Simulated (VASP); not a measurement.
# MnB6 (P-31m) in VASP: relaxation of cell and atoms with PBE

Aim: the relaxation of cell and atoms of MnB6 with PBE.

Everything below comes from runs of VASP 6.6.1. Logs are shortened: lines on timing, memory, paths and dates and some standing lists are left out, and cuts for length are marked.

### Step 1. The cell of the first run

The structure is trigonal, space group P-31m (No. 162). The conventional cell has a = 4.183 Å, b = 4.183 Å, c = 3.839 Å, α = 90.00°, β = 90.00°, γ = 120.00°. Mn (site symmetry -3m) has 6 B at 1.56 Å within 2.1 Å. B (site symmetry m) has 1 Mn at 1.56 Å within 2.1 Å.

The cell was generated, and may not be a known phase.

### Step 2. Relaxation of cell and atoms, PBE, collinear spin, ferromagnetic start

Contents of INCAR:

```
PREC = Accurate ; ENCUT = 640
EDIFF = 1E-7 ; ISMEAR = 0
SIGMA = 0.2 ; LREAL = False
LASPH = True ; NELM = 300
ALGO = All ; ISIF = 3
LWAVE = False ; LCHARG = False
ISPIN = 2 ; MAGMOM = 4 0 0 0 0 0 0
LORBIT = 11 ; LMAXMIX = 4
GGA = PE ; IBRION = 2
NSW = 36 ; EDIFFG = -0.08
GGA_COMPAT = False ; NELMIN = 4
ISEARCH = 1 ; KPAR = 4
```

Contents of KPOINTS:

```
regular mesh
0
Gamma
  5 5 4
```

Contents of POSCAR:

```
MnB6
1.0
    4.1832018000      0.0000000000      0.0000000000
   -2.0916009000      3.6227590300      0.0000000000
    0.0000000000      0.0000000000      3.8392767300
Mn B
1 6
Direct
    0.0000000000      0.0000000000      0.5000000000
    0.3036071400      0.3036071400      0.2662879800
    0.0000000000      0.6963928600      0.2662879800
    0.6963928600      0.0000000000      0.2662879800
    0.0000000000      0.3036071400      0.7337120200
    0.3036071400      0.0000000000      0.7337120200
    0.6963928600      0.6963928600      0.7337120200
```

Potentials or basis: VASP PAW PBE potentials, release 64 (Mn_pv, B).

Started as:

```bash
cat potpaw_PBE.64/Mn_pv/POTCAR potpaw_PBE.64/B/POTCAR > POTCAR
mpirun -np 4 vasp_std > vasp.out
```

OUTCAR:

```text
PREC = Accurate
   ENCUT = 640
   EDIFF = 1E-7
   ISMEAR = 0
   LREAL = False
   LASPH = True
   NELM = 300
   ISIF = 3
   ISPIN = 2
   LORBIT = 11
   GGA = PE
   IBRION = 2
   NSW = 36
   EDIFFG = -0.08
   NELMIN = 4

 ion  position               nearest neighbor table
   1  0.000  0.000  0.500-   4 1.56   6 1.56   2 1.56   5 1.56   3 1.56   7 1.56
   2  0.304  0.304  0.266-   1 1.56
   3  0.000  0.696  0.266-   1 1.56
   4  0.696  0.000  0.266-   1 1.56
   5  0.000  0.304  0.734-   1 1.56
   6  0.304  0.000  0.734-   1 1.56
   7  0.696  0.696  0.734-   1 1.56

  LATTYP: Found a hexagonal cell.
 ALAT       =     4.1832018000
 C/A-ratio  =     0.9177842508

  Lattice vectors:

 A1 = (   4.1832018000,   0.0000000000,   0.0000000000)
 A2 = (  -2.0916009000,   3.6227590300,   0.0000000000)
 A3 = (   0.0000000000,   0.0000000000,   3.8392767300)

Analysis of symmetry for initial positions (statically):
=====================================================================
 Subroutine PRICEL returns:
 Original cell was already a primitive cell.

 Routine SETGRP: Setting up the symmetry group for a
 hexagonal supercell.

 Subroutine GETGRP returns: Found 12 space group operations
 (whereof 12 operations were pure point group operations)
 out of a pool of 24 trial point group operations.

The static configuration has the point symmetry D_3d.

Analysis of symmetry for dynamics (positions and initial velocities):
=====================================================================
 Subroutine PRICEL returns:
 Original cell was already a primitive cell.

 Routine SETGRP: Setting up the symmetry group for a
 hexagonal supercell.

 Subroutine GETGRP returns: Found 12 space group operations
 (whereof 12 operations were pure point group operations)
 out of a pool of 24 trial point group operations.

The dynamic configuration has the point symmetry D_3d.

Analysis of structural, dynamic, and magnetic symmetry:
=====================================================================
 Subroutine PRICEL returns:
 Original cell was already a primitive cell.

 Routine SETGRP: Setting up the symmetry group for a
 hexagonal supercell.

 Subroutine GETGRP returns: Found 12 space group operations
 (whereof 12 operations were pure point group operations)
 out of a pool of 24 trial point group operations.

The overall configuration has the point symmetry D_3d.

 Subroutine INISYM returns: Found 12 space group operations
 (whereof 12 operations are pure point group operations),
 and found     1 'primitive' translations

----------------------------------------------------------------------------------------

                                     Primitive cell

  volume of cell :      58.1832

  direct lattice vectors                    reciprocal lattice vectors
     4.183201800  0.000000000  0.000000000     0.239051341  0.138016356  0.000000000
    -2.091600900  3.622759030  0.000000000     0.000000000  0.276032712  0.000000000
     0.000000000  0.000000000  3.839276730     0.000000000  0.000000000  0.260465726

  length of vectors
     4.183201800  4.183201802  3.839276730     0.276032712  0.276032712  0.260465726

  position of ions in fractional coordinates (direct lattice)
     0.000000000  0.000000000  0.500000000
     0.303607140  0.303607140  0.266287980
     0.000000000  0.696392860  0.266287980
     0.696392860  0.000000000  0.266287980
     0.000000000  0.303607140  0.733712020
     0.303607140  0.000000000  0.733712020
     0.696392860  0.696392860  0.733712020

  ion indices of the primitive-cell ions
   primitive index   ion index
                 1           1
                 2           2
                 3           3
                 4           4
                 5           5
                 6           6
                 7           7

----------------------------------------------------------------------------------------

 KPOINTS: regular mesh

Automatic generation of k-mesh.
 Grid dimensions read from file:
 generate k-points for:    5    5    4

 Generating k-lattice:

  Cartesian coordinates                     Fractional coordinates (reciprocal lattice)
     0.047810268  0.027603271  0.000000000     0.200000000  0.000000000  0.000000000
     0.000000000  0.055206542  0.000000000     0.000000000  0.200000000  0.000000000
     0.000000000  0.000000000  0.065116431     0.000000000  0.000000000  0.250000000

  Length of vectors
     0.055206542  0.055206542  0.065116431

  Shift w.r.t. Gamma in fractional coordinates (k-lattice)
     0.000000000  0.000000000  0.000000000

 Subroutine IBZKPT returns following result:
 ===========================================

 Found     17 irreducible k-points:

 Following reciprocal coordinates:
            Coordinates               Weight
  0.000000  0.000000  0.000000      1.000000
  0.200000 -0.000000  0.000000      6.000000
  0.400000 -0.000000  0.000000      6.000000
  0.200000  0.200000  0.000000      6.000000
  0.400000  0.200000  0.000000      6.000000
  0.000000  0.000000  0.250000      2.000000
[... 9 lines left out ...]
  0.200000  0.200000  0.500000      6.000000
  0.400000  0.200000  0.500000      6.000000
   k-points           NKPTS =     17   k-points in BZ     NKDIM =     17   number of bands    NBANDS=     21
   number of dos      NEDOS =    301   number of ions     NIONS =      7
   total plane-waves  NPLWV =  41472
   dimension x,y,z NGX =    36 NGY =   36 NGZ =   32
   dimension x,y,z NGXF=    72 NGYF=   72 NGZF=   64
   ions per type =               1   6
   NGX,Y,Z   is equivalent  to a cutoff of  14.31, 14.31, 13.86 a.u.
   NGXF,Y,Z  is equivalent  to a cutoff of  28.61, 28.61, 27.71 a.u.
 SYSTEM =  unknown system
   PREC   = accura    normal or accurate (medium, high low for compatibility)
   ISTART =      0    job   : 0-new  1-cont  2-samecut
   ICHARG =      2    charge: 1-file 2-atom 10-const
   ISPIN  =      2    spin polarized calculation?
   LNONCOLLINEAR =      F non collinear calculations
   LSORBIT =      F    spin-orbit coupling
   LASPH  =      T    aspherical Exc in radial PAW
   ENCUT  =  640.0 eV  47.04 Ry    6.86 a.u.   8.63  8.63  7.92*2*pi/ulx,y,z
   NELM   =    300;   NELMIN=  4; NELMDL= -5     # of ELM steps
   EDIFF  = 0.1E-06   stopping-criterion for ELM
   LREAL  =      F    real-space projection
   EDIFFG = -.8E-01   stopping-criterion for IOM
   NSW    =     36    number of steps for IOM
   IBRION =      2    ionic relax: 0-MD 1-quasi-New 2-CG
   NFREE  =      1    steps in history (QN), initial steepest desc. (CG)
   ISIF   =      3    stress and relaxation
   ISYM   =      2    0-nonsym 1-usesym 2-fastsym
   POTIM  = 0.5000    time-step for ionic-motion
   TEBEG  =    0.0;   TEEND  =   0.0 temperature during run
   PSTRESS=    0.0 pullay stress
   NELECT =      31.0000    total number of electrons
   NUPDOWN=      -1.0000    fix difference up-down
   EMIN   =  10.00;   EMAX   =-10.00  energy-range for DOS
   EFERMI =   0.00;   METHOD = LEGACY
   ISMEAR =     0;   SIGMA  =   0.20  broadening in eV -4-tet -1-fermi 0-gaus
   EFERMI_NEDOS =   21; number of points for ismear=-14 and -15
   IALGO  =     58    algorithm
   IMIX   =      4    mixing-type and parameters
     AMIX     =   0.40;   BMIX     =  1.00
     AMIX_MAG =   1.60;   BMIX_MAG =  1.00
  volume/ion in A,a.u.               =       8.31        56.09
  Fermi-wavevector in a.u.,A,eV,Ry     =   1.327179  2.508005 23.965358  1.761404
  Thomas-Fermi vector in A             =   2.456511
   LORBIT       =     11    0 simple, 1 ext, 2 COOP (PROOUT), +10 PAW based schemes
   GGA     = PE    functional components
   LHFCALC =     F    Hartree Fock is set to
   AEXX    =    0.0000 exact exchange contribution
   IVDW    =     0    specifies the selected vdW correction
   LEPSILON=     F    determine dielectric tensor
   LRPA    =     F    only Hartree local field effects (RPA)
 conjugate gradient relaxation of ions
 spin polarized calculation
 Gauss-broadening in eV      SIGMA  =   0.20
  energy-cutoff  :      640.00
  volume of cell :       58.18
 maximum number of plane-waves:      2164
 NGX is ok and might be reduce to    36

--------------------------------------- Ionic step        1  -------------------------------------------

 number of electron      30.9999997 magnetization       0.0013675

 number of electron      30.9999997 magnetization      -0.0000612

 Free energy of the ion-electron system (eV)
  ---------------------------------------------------
  ext. energy  EPLUGINS =         0.00000000
  ---------------------------------------------------
  free energy    TOTEN  =       -24.74372657 eV

  energy without entropy =      -24.69293951  energy(sigma->0) =      -24.71833304

------------------------ aborting loop because EDIFF is reached ----------------------------------------

  FORCE on cell =-STRESS in cart. coord.  units (eV):
  Direction    XX          YY          ZZ          XY          YZ          ZX
  --------------------------------------------------------------------------------------
  -------------------------------------------------------------------------------------
  Total       31.4857606     31.4857607     32.1153745     -0.0000000      0.0000000     -0.0000000
  in kB      867.0159597    867.0159607    884.3534893     -0.0000000      0.0000000     -0.0000000
  external PRESSURE =     872.7951366 kB  Pullay stress =       0.0000000 kB
[... 1767 lines left out ...]
     20      18.2933      0.00000
     21      18.6041      0.00000

[... ionic steps 4 to 33 ...]

--------------------------------------- Ionic step       34  -------------------------------------------

 number of electron      31.0000018 magnetization      -0.2247876

------------------------ aborting loop because EDIFF is reached ----------------------------------------
[... 77 lines left out ...]
--------------------------------------- Ionic step       36  -------------------------------------------

 number of electron      31.0000021 magnetization      -0.2264447

 Free energy of the ion-electron system (eV)
  ---------------------------------------------------
  ext. energy  EPLUGINS =         0.00000000
  ---------------------------------------------------
  free energy    TOTEN  =       -48.65562739 eV

  energy without entropy =      -48.62243493  energy(sigma->0) =      -48.63903116

 E-fermi :   6.3309     XC(G=0): -11.4405

 val. band max:        6.2879186390   @ k =  -0.2000   0.4000   0.2500
 cond. band min:       6.3748845166   @ k =   0.0000   0.0000   0.0000
 fundamental gap:      0.0869658776
 Fermi energy:         6.3308941803
[... 853 lines left out ...]
  FREE ENERGIE OF THE ION-ELECTRON SYSTEM (eV)
  ---------------------------------------------------
  free  energy   TOTEN  =       -48.6556273947 eV

  energy  without entropy=      -48.6224317930  energy(sigma->0) =      -48.63902959

 reached required accuracy - stopping structural energy minimisation

 total charge

# of ion       s       p       d       tot
------------------------------------------
    1        0.412   6.626   5.529  12.567
    2        0.678   1.245   0.000   1.923
    3        0.678   1.245   0.000   1.923
    4        0.678   1.245   0.000   1.923
    5        0.678   1.245   0.000   1.923
    6        0.678   1.245   0.000   1.923
    7        0.678   1.245   0.000   1.923
--------------------------------------------------
tot          4.482  14.097   5.529  24.108

 magnetization (x)

# of ion       s       p       d       tot
------------------------------------------
    1       -0.002  -0.005  -0.249  -0.256
    2        0.001   0.004   0.000   0.005
    3        0.001   0.004   0.000   0.005
    4        0.001   0.004   0.000   0.005
    5        0.001   0.004   0.000   0.005
    6        0.001   0.004   0.000   0.005
    7        0.001   0.004   0.000   0.005
--------------------------------------------------
tot          0.004   0.016  -0.249  -0.228
```

Wall time 30 min (4 MPI ranks of AMD EPYC 7R13 (Zen 3), shared host); peak memory 0.3 GiB.

What came out:

| Property | Result |
| --- | --- |
| Free energy | -48.6556 eV |
| Relaxed volume | 8.44 Å³/atom |
| Relaxed cell | a = 3.563 Å, b = 3.563 Å, c = 5.372 Å, α = 90.00°, β = 90.00°, γ = 120.00° |
| Space group after relaxing (to 0.1 Å) | P6/mmm (No. 191) |
| Pressure after relaxing | 0.0 GPa |
| Largest force after relaxing | 0.033 eV/Å |
| Net moment | -0.23 μB per cell |
| Site moments | Mn -0.26; B +0.01 μB |
| Valence electrons inside the program's atomic spheres | Mn 12.57; B 1.92 |

Forces on the atoms (eV/Å):
```
Mn   0.000  0.000  0.000
B    0.010  0.018  0.026
B    0.010 -0.018  0.026
B   -0.021  0.000  0.026
B   -0.010  0.018 -0.026
B    0.021  0.000 -0.026
B   -0.010 -0.018 -0.026
```

Final structure:
```
CELL_PARAMETERS angstrom
3.56342 0.00000 0.00000
-1.78171 3.08602 0.00000
0.00000 0.00000 5.37230
ATOMIC_POSITIONS crystal
Mn 0.00000 0.00000 0.50000
B 0.49968 0.49968 0.29618
B 0.00000 0.50032 0.29618
B 0.50032 0.00000 0.29618
B 0.00000 0.49968 0.70382
B 0.49968 0.00000 0.70382
B 0.50032 0.50032 0.70382
```

Levels at points of the mesh, in eV from the Fermi level:
Spin up:
```tsv
k point	band 11	band 12	band 13	band 14	band 15	band 16	band 17	band 18	band 19	band 20
(0.00, 0.00, 0.00)	-4.33	-4.33	-3.23	-3.23	0.04	1.58	3.93	3.93	4.16	4.16
(0.00, 0.00, 0.50)	-4.32	-4.32	-3.09	-3.09	-1.54	0.73	3.14	3.14	3.88	3.88
```
Spin down:
```tsv
k point	band 12	band 13	band 14	band 15	band 16	band 17	band 18	band 19	band 20	band 21
(0.00, 0.00, 0.00)	-4.40	-3.22	-3.22	-0.36	1.59	3.91	3.91	4.06	4.06	4.30
(0.00, 0.00, 0.50)	-4.39	-3.08	-3.08	-1.53	0.34	3.15	3.15	3.78	3.78	4.97
```

Caveat: the k points lie up to 0.41 Å⁻¹ apart in the final cell; a cell axis changed by over 15 % at a fixed basis, so the end point is rough; this functional lacks dispersion, which binds layers or chains, so the pressure and a relaxed spacing across them are unreliable; the relaxation stopped at a loose force limit of 0.08 eV/Å, so its end isn't a converged minimum.
